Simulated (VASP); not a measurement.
A run of VASP 6.6.1 is set up as follows.

File INCAR:

```
SYSTEM = GaAs
PREC = Accurate ; ENCUT = 500
EDIFF = 1E-6 ; ISMEAR = 0
SIGMA = 0.02 ; LREAL = .False.
LASPH = .True. ; NELM = 120
ALGO = Normal ; ISIF = 2
LWAVE = .False. ; LCHARG = .True.
GGA = CA ; LELF = .True.
LVHAR = .True. ; NBANDS = 16
GGA_COMPAT = .False.
```

File KPOINTS:

```
regular mesh
0
Gamma
  12 12 12
  0 0 0
```

The input POSCAR:

```
GaAs
1.0
    0.0000000000      2.8016907955      2.8016907955
    2.8016907955      0.0000000000      2.8016907955
    2.8016907955      2.8016907955      0.0000000000
Ga As
1 1
Direct
    0.0000000000      0.0000000000      0.0000000000
    0.7500000000      0.7500000000      0.7500000000
```

Potentials or basis: VASP PAW LDA potentials, release 64 (Ga_d, As).

Launch:

```console
$ cat potpaw_LDA.64/Ga_d/POTCAR potpaw_LDA.64/As/POTCAR > POTCAR
$ mpirun -np 1 vasp_std > vasp.out
```

Question: Predict the band gap on the k mesh.

Answer: 0.54 eV.

Question: Predict the pressure.

Answer: 0.3 GPa.

Caveat: semilocal functionals underestimate gaps, and a narrow one can read as zero. A k mesh can miss the band edges.

Time and hardware: the LDA single point behind this (2 atoms in its input) needed 52 s (wall time) on one MPI rank of Intel Xeon (Emerald Rapids). The host was shared, so the time is rough.
